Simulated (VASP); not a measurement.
Input of a VASP 6.6.1 run:

File INCAR:

```
ALGO = Normal ; EDIFF = 1E-6
ENCUT = 500 ; GGA = PE
GGA_COMPAT = False ; ISIF = 2
ISMEAR = 0 ; LASPH = True
LCHARG = False ; LREAL = False
LWAVE = False ; NBANDS = 17
NELM = 120 ; PREC = Accurate
SIGMA = 0.1
```

The input KPOINTS:

```
k-points
0
Gamma
  12 12 16
```

The input POSCAR:

```
Al2Ru
1.0
    4.2180501813      0.0000000000      0.0000000000
   -2.1090250906      3.6529386115      0.0000000000
    0.0000000000      0.0000000000      2.7873571370
Al Ru
2 1
Direct
    0.3333333333      0.6666666667      0.5000000000
    0.6666666667      0.3333333333      0.5000000000
    0.0000000000      0.0000000000      0.0000000000
```

Potentials or basis: VASP PAW PBE potentials, release 64 (Al, Ru_pv).

Command:

```console
$ cat potpaw_PBE.64/Al/POTCAR potpaw_PBE.64/Ru_pv/POTCAR > POTCAR
$ mpirun -np 1 vasp_std > vasp.out
```

Question: What does it give for the pressure?

Answer: 0.0 GPa.

Question: What does it give for the band gap on the k mesh?

Answer: Zero (bands 10 and 11 overlap by 2.26 eV).

Cost: the PBE single point behind this (3 atoms in its input) needed 58 s (wall time) on one MPI rank of Intel Xeon (Emerald Rapids). The host was shared, so the time is rough.
